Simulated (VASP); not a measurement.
Runs of VASP 6.6.1 on HoSe. Symmetry: F-43m, No. 216, cubic system. The conventional cell has a = 6.296 Å, b = 6.296 Å, c = 6.296 Å, α = 90.00°, β = 90.00°, γ = 90.00°. Within 3.6 Å of Ho (site symmetry -43m) lie 4 Se at 2.73 Å. Se (site symmetry -43m) has 4 Ho at 2.73 Å within 3.6 Å. 

```tsv
spin	fixed moment (μB)	pressure (GPa)	moment (μB)
collinear, ferromagnetic start	-	1.2	3.69
collinear, zero start	0.0	2.0	0.00
collinear, ferromagnetic start	4.0	(b)	4.00
collinear, ferromagnetic start	3.0	(a)	3.00
```

Alike in all rows: task single point; level LDA+U; potentials or basis VASP PAW PBE potentials, release 64 (Ho, Se); Ho f U = 2.0 eV, J = 0.7 eV; cell as given; k mesh 5 × 5 × 5; cutoff (eV) 600; smearing gaussian 0.05 eV.

**Question.** Estimate the missing entries.

**Answer.** (a) 1.8; (b) 1.3.

Caveats: the magnetic or orbital state may not be the lowest; the PAW data sets were made with another functional, which shifts forces and pressure a little; the total moment is fixed, so each spin has its own Fermi level and the state may be an excited one (at least some runs); the total moment is fixed, so each spin has its own Fermi level (at least some runs).

Time and hardware: 4 timed runs behind this (LDA+U single point; inputs of 2 atoms) needed 42 to 82 s of wall time each, on one MPI rank of Intel Xeon (Emerald Rapids) or Intel Xeon 8481C. Launch command: `mpirun -np 1 vasp_std > vasp.out`. The hosts were shared with other jobs.
